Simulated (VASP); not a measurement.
Here is a VASP 6.6.1 calculation.

INCAR

```
SYSTEM = MnSi
PREC = Accurate
ENCUT = 400
EDIFF = 1E-6
ISMEAR = 0
SIGMA = 0.1
LREAL = .False.
LASPH = .True.
NELM = 120
ALGO = Normal
ISIF = 2
LWAVE = .False.
LCHARG = .False.
LDIPOL = .True.
IDIPOL = 3
DIPOL = 0.5 0.5 0.500
GGA = PE
NBANDS = 120
GGA_COMPAT = .False.
NELMDL = -8
```

File KPOINTS:

```
Automatic mesh
0
Gamma
  8 8 1
  0 0 0
```

POSCAR

```
MnSi
1.0
    4.4976971732      0.0000000000      0.0000000000
    0.0000000000      4.4976971732      0.0000000000
    0.0000000000      0.0000000000     27.2595630626
Mn Si
12 12
Direct
    0.1565955534      0.5879946507      0.2864239736
    0.8544709789      0.1485663027      0.3106710087
    0.3588730781      0.3742608293      0.3552849800
    0.6336449729      0.8620003026      0.3951958930
    0.1349186770      0.6345280226      0.4393734255
    0.8640562413      0.1381148841      0.4770987769
    0.3640562240      0.3618851046      0.5229012242
    0.6349187101      0.8654719562      0.5606265684
    0.1336449849      0.6379997037      0.6048041013
    0.8588730376      0.1257391654      0.6447150201
    0.3544709256      0.3514337229      0.6893289976
    0.6565955051      0.9120053583      0.7135760249
    0.3465768540      0.0845167758      0.2769032866
    0.6640565998      0.6664705449      0.3054635046
    0.1473657074      0.8646140902      0.3624154188
    0.8383750011      0.3465351930      0.3911328217
    0.3479753712      0.1561686218      0.4432868165
    0.6530910713      0.6563241579      0.4747604293
    0.1530910825      0.8436758386      0.5252395672
    0.8479753885      0.3438313669      0.5567131852
    0.3383749926      0.1534647854      0.6088671763
    0.6473657165      0.6353859273      0.6375845816
    0.1640565337      0.8335294835      0.6945365020
    0.8465767927      0.4154832116      0.7230967160
```

Potentials or basis: VASP PAW PBE potentials, release 64 (Mn_pv, Si).

Command:

```console
$ cat potpaw_PBE.64/Mn_pv/POTCAR potpaw_PBE.64/Si/POTCAR > POTCAR
$ mpirun -np 1 vasp_std > vasp.out
```

**Question.** Predict the largest force.

**Answer.** 0.037 eV/Å.

**Question.** What does it give for the band gap on the k mesh?

**Answer.** Zero (bands 102 and 103 overlap by 0.32 eV).

Forces in eV/Å, atoms in the order of the input:
```
Mn   0.005  0.003 -0.037
Mn  -0.010  0.008 -0.009
Mn  -0.003 -0.017  0.017
Mn   0.012 -0.014  0.000
Mn   0.008  0.010  0.010
Mn  -0.010  0.009 -0.009
Mn  -0.010 -0.009  0.009
Mn   0.008 -0.010 -0.010
Mn   0.012  0.014  0.000
Mn  -0.003  0.017 -0.017
Mn  -0.010 -0.008  0.009
Mn   0.005 -0.003  0.037
Si  -0.001 -0.007  0.014
Si   0.002  0.007  0.006
Si   0.000  0.002  0.000
Si  -0.002  0.005  0.002
Si   0.000  0.003  0.002
Si  -0.001 -0.001 -0.001
Si  -0.001  0.001  0.001
Si   0.000 -0.003 -0.002
Si  -0.002 -0.005 -0.002
Si   0.000 -0.002  0.000
Si   0.002 -0.007 -0.006
Si  -0.001  0.007 -0.014
```

Caveat: the run has no spin polarisation. Spin polarisation is off, so any magnetic state and its effect on volume and gap are missing.

A run of the PBE single point behind this (24 atoms in its input) took 49 min of wall time on one MPI rank of Intel Xeon 6975P-C (Granite Rapids). The host was shared, so the time is rough.
